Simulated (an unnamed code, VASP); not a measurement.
One calculation of Rh2N, two programs

Contents of INCAR:

```
ALGO = Normal
EDIFF = 1E-7
EDIFFG = -0.04
ENCUT = 600
GGA = PE
IBRION = 2
ISIF = 3
ISMEAR = 0
LASPH = True
LCHARG = False
LREAL = False
LWAVE = False
NELM = 100
NSW = 90
PREC = Accurate
SIGMA = 0.1
```

Contents of KPOINTS:

```
k-points
0
Gamma
  6 6 6
```

File POSCAR:

```
Rh2N
1.0
    3.2012595877      0.0000000000      0.0000000000
   -1.6006297938      2.7723721270      0.0000000000
    0.0000000000      0.0000000000      3.4565095216
Rh N
2 1
Direct
    0.3333333333      0.6666666667      0.5000000000
    0.6666666667      0.3333333333      0.5000000000
    0.0000000000      0.0000000000      0.0000000000
```

Input for the unnamed code:

```yaml
crystal:
  lattice:
    - [3.2012595877, 0.0, 0.0]
    - [-1.6006297938, 2.772372127, 0.0]
    - [0.0, 0.0, 3.4565095216]
  atoms:
    - { symbol: Rh, position: [0.3333333333, 0.6666666667, 0.5] }
    - { symbol: Rh, position: [0.6666666667, 0.3333333333, 0.5] }
    - { symbol: "N", position: [0.0, 0.0, 0.0] }
basis:
  ecutwfc: 420
kpoints:
  mp_grid: { grid: [6, 6, 6] }
hamiltonian:
  xc: pbe
scf:
  occupations: { method: gaussian, width: 0.1 }
  lower_state_search: "off"
output:
  forces: true
  stress: true
  eigenvalues: true
relax:
  adjacent_minimum: "off"
  f_tol: 0.04
  max_steps: 70
  cell: { stress_tol: 0.4 }
```

Alike in both runs: task relaxation of cell and atoms; functional PBE; k mesh 6 × 6 × 6; occupations gaussian, width 0.1 eV; no spin polarisation.

|  | VASP | unnamed code |
| --- | --- | --- |
| version | VASP 6.6.1 | unnamed code |
| potentials or method | VASP PAW PBE potentials, release 64 (Rh_pv, N), cutoff 600 eV | scalar-relativistic, plane waves, PAW |
| valence electrons in the cell | 35 | 39 |

```tsv
	VASP	unnamed code	unnamed code less VASP
gap on the k mesh at the Fermi level, each at its own relaxed structure (eV)	none	none	-
relaxed volume (Å³/atom)	12.89	13.01	+0.118
relaxed cell length with the largest relative difference (Å)	4.103	4.123	+0.0207
```

A gap of «none» marks a metal or a gap that the smearing closes. VASP's potentials hold 35 valence electrons a cell and the unnamed code's 39, so a difference there can come from the potentials and not from the codes.

The k mesh is coarse, so the values compare programs but aren't converged. Noted on VASP's run: the volume moved by over 15 %.

How long it took:

- unnamed code: 22 s of wall time on 1 thread of an Arm Neoverse V1, started by `dft run input.yaml --threads 1 --pin off --max-ram 2560MiB --backend cpu --events-out ev --progress --plain --runs-dir out`.

Each run was timed once on a shared host, so it is rough. The unnamed code's time covers its whole relaxation, of 15 steps. The unnamed code was a development build.
